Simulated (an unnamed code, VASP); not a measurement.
**One calculation of Tl, two programs**

File POSCAR:

```
Tl
1.0
    3.4560000000      0.0000000000      0.0000000000
   -1.7280000000      2.9929837955      0.0000000000
    0.0000000000      0.0000000000      5.5250000000
Tl
2
Direct
    0.3333333333      0.6666666667      0.2500000000
    0.6666666667      0.3333333333      0.7500000000
```

INCAR.step1

```
SYSTEM = Tl
PREC     = Accurate       ! precision mode
ENCUT    = 600            ! plane-wave cutoff, eV
ISMEAR   = -1             ! smearing method
SIGMA    = 0.1            ! smearing width, eV
LREAL    = .False.        ! projectors in reciprocal space
LASPH    = .True.         ! aspherical terms in the spheres
NELM     = 60             ! most SCF steps
GGA      = PE             ! functional
ALGO     = Normal         ! electronic algorithm
EDIFF    = 1E-4           ! SCF threshold, eV
LWAVE    = .True.         ! write WAVECAR
LCHARG   = .False.        ! write CHGCAR
```

INCAR.step2

```
SYSTEM = Tl
PREC     = Accurate       ! precision mode
ENCUT    = 600            ! plane-wave cutoff, eV
EDIFF    = 1E-6           ! SCF threshold, eV
ISMEAR   = -1             ! smearing method
SIGMA    = 0.1            ! smearing width, eV
LREAL    = .False.        ! projectors in reciprocal space
LASPH    = .True.         ! aspherical terms in the spheres
NELM     = 60             ! most SCF steps
ALGO     = Normal         ! electronic algorithm
ISIF     = 3              ! what is computed and relaxed
LWAVE    = .False.        ! write WAVECAR
LCHARG   = .False.        ! write CHGCAR
METAGGA  = R2SCAN         ! meta-GGA
LMIXTAU  = .True.       
IBRION   = 2              ! ionic algorithm
NSW      = 100            ! ionic steps
EDIFFG   = -0.002         ! ionic threshold
ISTART   = 1
```

Contents of KPOINTS:

```
Automatic mesh
0
Gamma
  12 12 6
  0 0 0
```

Input for the unnamed code:

```yaml
crystal:
  lattice:
    - [3.45600000001, 0.0, 0.0]
    - [-1.728, 2.99298379549, 0.0]
    - [0.0, 0.0, 5.525]
  atoms:
    - { symbol: Tl, position: [0.333333333333, 0.666666666667, 0.25] }
    - { symbol: Tl, position: [0.666666666667, 0.333333333333, 0.75] }
kpoints:
  mp_grid: { grid: [12, 12, 6] }
scf:
  occupations: { method: fermi_dirac, width: 0.1 }
hamiltonian:
  xc: r2scan
  pseudopotentials: { kind: paw }
relax:
  f_tol: 0.002
  max_steps: 80
  cell: {}
output:
  forces: true
  stress: true
```

Alike in both runs: task relaxation of cell and atoms; functional r2SCAN; k mesh 12 × 12 × 6; occupations fermi-dirac, width 0.1 eV; no spin polarisation.

|  | VASP | unnamed code |
| --- | --- | --- |
| version | VASP 6.6.1 | unnamed code |
| potentials or method | VASP PAW PBE potentials, release 64 (Tl_d) | PAW with the unnamed code's default frozen-core files, scalar-relativistic |
| plane-wave cutoff (eV) | 600 | 500 |
| valence electrons in the cell | 26 | 26 |

|  | VASP | unnamed code | unnamed code less VASP |
| --- | --- | --- | --- |
| relaxed volume (Å³/atom) | 30.19 | 30.19 | -0.005 |
| relaxed length of the cell vector where the two differ most in proportion (Å) | 5.550 | 5.550 | -0.0005 |

VASP's potentials were made for PBE, not for r2SCAN.

Neither program's run includes spin-orbit coupling.

Time and hardware:

|  | unnamed code | VASP |
| --- | --- | --- |
| wall time | 52 s | not given |
| run on | 1 thread | 1 core |
| processor | Arm Neoverse V1 | virtual AMD Turin |
| launch command | `dft run input.yaml --threads 1 --pin off --max-ram 3072MiB --backend cpu --events-out ev --progress --plain --runs-dir out` | `mpirun -np 1 vasp_std > vasp.out` |

Each time is that of a single run on a host shared with other jobs, which can slow it. The unnamed code's time covers its whole relaxation, of 6 steps. The unnamed code was a development build.
